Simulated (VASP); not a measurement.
# BiTe (I4/mmm) in VASP: notebook

Runs on BiTe. Level: PBE. Tasks: single point.

All numbers are computed with VASP 6.6.1; they aren't measurements. Logs are shortened: lines on timing, memory, paths and dates and some standing lists are left out, and cuts for length are marked.

### 1 The cell of the first run

The structure is tetragonal, space group I4/mmm (No. 139). Conventional cell: a = 3.997 Å, b = 3.997 Å, c = 8.478 Å, α = 90.00°, β = 90.00°, γ = 90.00°. Bi (site symmetry 4/mmm) has 4 Te at 2.83 Å within 3.7 Å. Within 3.7 Å of Te (site symmetry 4/mmm) lie 4 Bi at 2.83 Å.

### 2 Single point, PBE

INCAR reads:

```
SYSTEM = BiTe
ALGO     = Normal         ! electronic algorithm
EDIFF    = 1E-6           ! SCF threshold, eV
ENCUT    = 520            ! plane-wave cutoff, eV
GGA      = PE             ! functional
ISIF     = 2              ! what is computed and relaxed
ISMEAR   = 0              ! smearing method
LASPH    = .TRUE.         ! aspherical terms in the spheres
LCHARG   = .TRUE.         ! write CHGCAR
LELF     = .TRUE.         ! ELF
LREAL    = .FALSE.        ! projectors in reciprocal space
LVHAR    = .TRUE.       
LWAVE    = .FALSE.        ! write WAVECAR
NBANDS   = 18             ! bands
NELM     = 80             ! most SCF steps
PREC     = Accurate       ! precision mode
SIGMA    = 0.15           ! smearing width, eV
```

KPOINTS reads:

```
k-points
0
G
  14 14 14
  0 0 0
```

POSCAR reads:

```
BiTe
1.0
    0.0000000000      2.8260328034      4.2390492051
    2.8260328034      0.0000000000      4.2390492051
    2.8260328034      2.8260328034      0.0000000000
Bi Te
1 1
Direct
    0.0000000000      0.0000000000      0.0000000000
    0.5000000000      0.5000000000      0.5000000000
```

Potentials or basis: VASP PAW PBE potentials, release 64 (Bi_d, Te).

Launch:

```console
cat potpaw_PBE.64/Bi_d/POTCAR potpaw_PBE.64/Te/POTCAR > POTCAR
mpirun -np 1 vasp_std > vasp.out
```

OUTCAR:

```text
SYSTEM = BiTe
   EDIFF = 1E-6
   ENCUT = 520
   GGA = PE
   ISIF = 2
   ISMEAR = 0
   LASPH = .TRUE.
   LREAL = .FALSE.
   NELM = 80
   PREC = Accurate

 ion  position               nearest neighbor table
   1  0.000  0.000  0.000-   2 2.83   2 2.83   2 2.83   2 2.83
   2  0.500  0.500  0.500-   1 2.83   1 2.83   1 2.83   1 2.83

  LATTYP: Found a body centered tetragonal cell.
 ALAT       =     3.9966139183
 C/A-ratio  =     2.1213203436

  Lattice vectors:

 A1 = (  -2.8260328034,   0.0000000000,   4.2390492051)
 A2 = (   2.8260328034,   0.0000000000,   4.2390492051)
 A3 = (   0.0000000000,   2.8260328034,  -4.2390492051)

Analysis of symmetry for initial positions (statically):
=====================================================================
 Subroutine PRICEL returns:
 Original cell was already a primitive cell.

 Routine SETGRP: Setting up the symmetry group for a
 body centered tetragonal supercell.

 Subroutine GETGRP returns: Found 16 space group operations
 (whereof 16 operations were pure point group operations)
 out of a pool of 16 trial point group operations.

The static configuration has the point symmetry D_4h.

Analysis of symmetry for dynamics (positions and initial velocities):
=====================================================================
 Subroutine PRICEL returns:
 Original cell was already a primitive cell.

 Routine SETGRP: Setting up the symmetry group for a
 body centered tetragonal supercell.

 Subroutine GETGRP returns: Found 16 space group operations
 (whereof 16 operations were pure point group operations)
 out of a pool of 16 trial point group operations.

The dynamic configuration has the point symmetry D_4h.

 Subroutine INISYM returns: Found 16 space group operations
 (whereof 16 operations are pure point group operations),
 and found     1 'primitive' translations

----------------------------------------------------------------------------------------

                                     Primitive cell

  volume of cell :      67.7100

  direct lattice vectors                    reciprocal lattice vectors
     0.000000000  2.826032803  4.239049205    -0.176926467  0.176926467  0.117950978
     2.826032803  0.000000000  4.239049205     0.176926467 -0.176926467  0.117950978
     2.826032803  2.826032803  0.000000000     0.176926467  0.176926467 -0.117950978

  length of vectors
     5.094703089  5.094703089  3.996613918     0.276619563  0.276619563  0.276619563

  position of ions in fractional coordinates (direct lattice)
     0.000000000  0.000000000  0.000000000
     0.500000000  0.500000000  0.500000000
[... 78 lines left out ...]
   LREAL  =      F    real-space projection
   EDIFFG = 0.1E-04   stopping-criterion for IOM
   NSW    =      0    number of steps for IOM
   IBRION =     -1    ionic relax: 0-MD 1-quasi-New 2-CG
   NFREE  =      0    steps in history (QN), initial steepest desc. (CG)
   ISIF   =      2    stress and relaxation
   ISYM   =      2    0-nonsym 1-usesym 2-fastsym
   POTIM  = 0.5000    time-step for ionic-motion
   TEBEG  =    0.0;   TEEND  =   0.0 temperature during run
   PSTRESS=    0.0 pullay stress
   NELECT =      21.0000    total number of electrons
   NUPDOWN=      -1.0000    fix difference up-down
   EMIN   =  10.00;   EMAX   =-10.00  energy-range for DOS
   EFERMI =   0.00;   METHOD = LEGACY
   ISMEAR =     0;   SIGMA  =   0.15  broadening in eV -4-tet -1-fermi 0-gaus
   EFERMI_NEDOS =   21; number of points for ismear=-14 and -15
   IALGO  =     38    algorithm
   IMIX   =      4    mixing-type and parameters
     AMIX     =   0.40;   BMIX     =  1.00
     AMIX_MAG =   1.60;   BMIX_MAG =  1.00
  volume/ion in A,a.u.               =      33.86       228.46
  Fermi-wavevector in a.u.,A,eV,Ry     =   1.108146  2.094092 16.707785  1.227988
  Thomas-Fermi vector in A             =   2.244669
   LORBIT       =      0    0 simple, 1 ext, 2 COOP (PROOUT), +10 PAW based schemes
   GGA     = PE    functional components
   LHFCALC =     F    Hartree Fock is set to
   AEXX    =    0.0000 exact exchange contribution
   IVDW    =     0    specifies the selected vdW correction
   LEPSILON=     F    determine dielectric tensor
   LRPA    =     F    only Hartree local field effects (RPA)
 non-spin polarized calculation
 Gauss-broadening in eV      SIGMA  =   0.15
  energy-cutoff  :      520.00
  volume of cell :       67.71
 maximum number of plane-waves:      1863
 NGX is ok and might be reduce to    40

 number of electron      21.0000000 magnetization

 Free energy of the ion-electron system (eV)
  ---------------------------------------------------
  ext. energy  EPLUGINS =         0.00000000
  ---------------------------------------------------
  free energy    TOTEN  =        -5.88461536 eV

  energy without entropy =       -5.87549126  energy(sigma->0) =       -5.88005331

 E-fermi :   6.4679     XC(G=0):  -9.1877

 val. band max:        6.4326595719   @ k =   0.2857   0.0714   0.2143
 cond. band min:       6.4692424839   @ k =  -0.1429   0.3571   0.2857
 fundamental gap:      0.0365829120
 Fermi energy:         6.4678504234

 k-point     1 :       0.0000    0.0000    0.0000
  band No.  band energies     occupation
      1     -16.7555      2.00000
      2     -16.7403      2.00000
      3     -16.5826      2.00000
      4     -16.5490      2.00000
      5     -16.5490      2.00000
      6      -8.1058      2.00000
[... 481 lines left out ...]
      5     -16.5482      2.00000
      6      -7.8295      2.00000
[... 10 lines left out ...]
     17      13.8576      0.00000
     18      16.3468      0.00000

 [... further k-points ...]

------------------------ aborting loop because EDIFF is reached ----------------------------------------

  FORCE on cell =-STRESS in cart. coord.  units (eV):
  Direction    XX          YY          ZZ          XY          YZ          ZX
  --------------------------------------------------------------------------------------
  -------------------------------------------------------------------------------------
  Total        9.9810840      9.9810840     -0.4925594      0.0000000      0.0000000      0.0000000
  in kB      236.1758252    236.1758252    -11.6551095      0.0000000      0.0000000      0.0000000
  external PRESSURE =     153.5655136 kB  Pullay stress =       0.0000000 kB

 VOLUME and BASIS-vectors are now :
 -----------------------------------------------------------------------------
  energy-cutoff  :      520.00
  volume of cell :       67.71
      direct lattice vectors                 reciprocal lattice vectors
     0.000000000  2.826032803  4.239049205    -0.176926467  0.176926467  0.117950978
     2.826032803  0.000000000  4.239049205     0.176926467 -0.176926467  0.117950978
     2.826032803  2.826032803  0.000000000     0.176926467  0.176926467 -0.117950978

 POSITION                                       TOTAL-FORCE (eV/Angst)
 -----------------------------------------------------------------------------------
      0.00000      0.00000      0.00000         0.000000     -0.000000      0.000000
      2.82603      2.82603      4.23905         0.000000      0.000000      0.000000
 -----------------------------------------------------------------------------------
    total drift:                                0.000000     -0.000000     -0.000000

  FREE ENERGIE OF THE ION-ELECTRON SYSTEM (eV)
  ---------------------------------------------------
  free  energy   TOTEN  =        -5.8846153617 eV

  energy  without entropy=       -5.8754912595  energy(sigma->0) =       -5.88005331
```

OSZICAR:

```text
N       E                     dE             d eps       ncg     rms          rms(c)
DAV:   1     0.165268709881E+03    0.16527E+03   -0.99306E+03  8786   0.113E+03
DAV:   2     0.664859938152E+01   -0.15862E+03   -0.15466E+03  9512   0.307E+02
DAV:   3    -0.555625461555E+01   -0.12205E+02   -0.12062E+02 11202   0.912E+01
DAV:   4    -0.590052368116E+01   -0.34427E+00   -0.34389E+00 10692   0.164E+01
DAV:   5    -0.591513255089E+01   -0.14609E-01   -0.14608E-01 12344   0.313E+00    0.675E+00
DAV:   6    -0.588641517004E+01    0.28717E-01   -0.58923E-02 12404   0.167E+00    0.419E+00
DAV:   7    -0.588529454800E+01    0.11206E-02   -0.34804E-02 10794   0.100E+00    0.376E-01
DAV:   8    -0.588448628957E+01    0.80826E-03   -0.64882E-03 11012   0.569E-01    0.193E-01
DAV:   9    -0.588461167123E+01   -0.12538E-03   -0.52801E-04  9886   0.125E-01    0.417E-02
DAV:  10    -0.588461132213E+01    0.34910E-06   -0.15854E-05 13260   0.226E-02    0.151E-02
DAV:  11    -0.588461457127E+01   -0.32491E-05   -0.10935E-05  9404   0.204E-02    0.124E-02
DAV:  12    -0.588461536171E+01   -0.79043E-06   -0.12816E-07  6902   0.414E-03
   1 F= -.58846154E+01 E0= -.58800533E+01  d E =-.912410E-02
```

stdout:

```text
POSCAR found type information on POSCAR BiTe
 POSCAR found :  2 types and       2 ions
 scaLAPACK will be used
 LDA part: xc-table for (Slater+PW92), standard interpolation
 POSCAR, INCAR and KPOINTS ok, starting setup
 FFT: planning ... GRIDC
 FFT: planning ... GRID_SOFT
 FFT: planning ... GRID
 WAVECAR not read
 entering main loop
```

It took 2.7 min on 1 thread of AMD EPYC 9R45 (Zen 5), shared host; peak memory 0.4 GiB.

What came out:

```yaml
Free_energy: -5.8846 eV
Pressure: 15.4 GPa
Band_gap_on_the_k_mesh: zero (an odd number of electrons rules out a gap without spin polarisation)
```

Levels at points of the mesh, in eV from the Fermi level:
| k point | band 6 | band 7 | band 8 | band 9 | band 10 | band 11 | band 12 | band 13 | band 14 | band 15 |
| --- | --- | --- | --- | --- | --- | --- | --- | --- | --- | --- |
| (0.00, 0.00, 0.00) | -14.57 | -6.90 | -3.91 | -3.91 | -2.99 | 1.47 | 2.48 | 3.34 | 5.28 | 5.28 |
| (0.50, 0.00, 0.00) | -12.29 | -11.97 | -2.38 | -1.49 | -1.32 | -0.22 | -0.12 | 0.45 | 6.73 | 7.13 |
| (0.50, 0.50, 0.00) | -14.34 | -7.15 | -5.13 | -4.10 | -4.10 | 2.80 | 3.13 | 5.46 | 5.46 | 9.57 |
| (0.50, 0.00, 0.50) | -11.08 | -10.71 | -6.78 | -6.54 | -2.15 | 0.44 | 2.76 | 6.21 | 6.65 | 6.76 |

Caveat: the stress differs along the axes, from -1 to 24 GPa; spin-orbit coupling is left out, which moves the levels of the heavy elements; an odd number of electrons without spin polarisation forces a metal; a magnetic or distorted state may lie lower.

### 3 Single point, PBE

INCAR reads:

```
SYSTEM = BiTe
PREC = Accurate ; ENCUT = 520
EDIFF = 1E-6 ; ISMEAR = 0
SIGMA = 0.15 ; LREAL = .False.
LASPH = .True. ; NELM = 80
ALGO = Normal ; ISIF = 2
LWAVE = .False. ; LCHARG = .False.
GGA = PE ; NBANDS = 18
```

KPOINTS reads:

```
Automatic mesh
0
Gamma
  14 14 14
  0 0 0
```

POSCAR reads:

```
BiTe
1.0
    0.0000000000      3.2793205759      3.1481477529
    3.2793205759      0.0000000000      3.1481477529
    3.2793205759      3.2793205759      0.0000000000
Bi Te
1 1
Direct
    0.0000000000      0.0000000000      0.0000000000
    0.5000000000      0.5000000000      0.5000000000
```

Potentials or basis: VASP PAW PBE potentials, release 64 (Bi_d, Te).

Launch:

```console
cat potpaw_PBE.64/Bi_d/POTCAR potpaw_PBE.64/Te/POTCAR > POTCAR
mpirun -np 1 vasp_std > vasp.out
```

Wall time 2.4 min (1 thread of AMD EPYC 9R45 (Zen 5), shared host); peak memory 0.4 GiB.

The run converged. Its results:

```yaml
Free_energy: -7.1585 eV
Pressure: 0.8 GPa
Band_gap_on_the_k_mesh: zero (an odd number of electrons rules out a gap without spin polarisation)
```

Stress tensor (GPa, compression positive):
```
-0.40  0.00  0.00
 0.00 -0.40  0.00
 0.00  0.00  3.35
```

Levels at points of the mesh, in eV from the Fermi level:
```
           k point  band 6  band 7  band 8  band 9  band 10  band 11  band 12  band 13  band 14  band 15
(0.00, 0.00, 0.00)  -13.54   -8.12   -2.92   -2.37    -2.37     1.83     1.83     2.80     4.57     4.57
(0.50, 0.00, 0.00)  -11.59  -11.27   -1.96   -1.93    -1.55    -0.87    -0.68    -0.51     7.31     7.73
(0.50, 0.50, 0.00)  -11.49  -10.26   -5.77   -4.06    -4.06     2.19     3.50     3.50     5.38     8.67
(0.50, 0.00, 0.50)  -11.92   -9.80   -5.62   -4.27    -3.73     2.27     3.14     4.15     4.76     8.42
```

Caveat: spin-orbit coupling is left out, which moves the levels of the heavy elements; an odd number of electrons without spin polarisation forces a metal; a magnetic or distorted state may lie lower.

The gap in the log of VASP goes by the Fermi energy; the results here count the filled bands.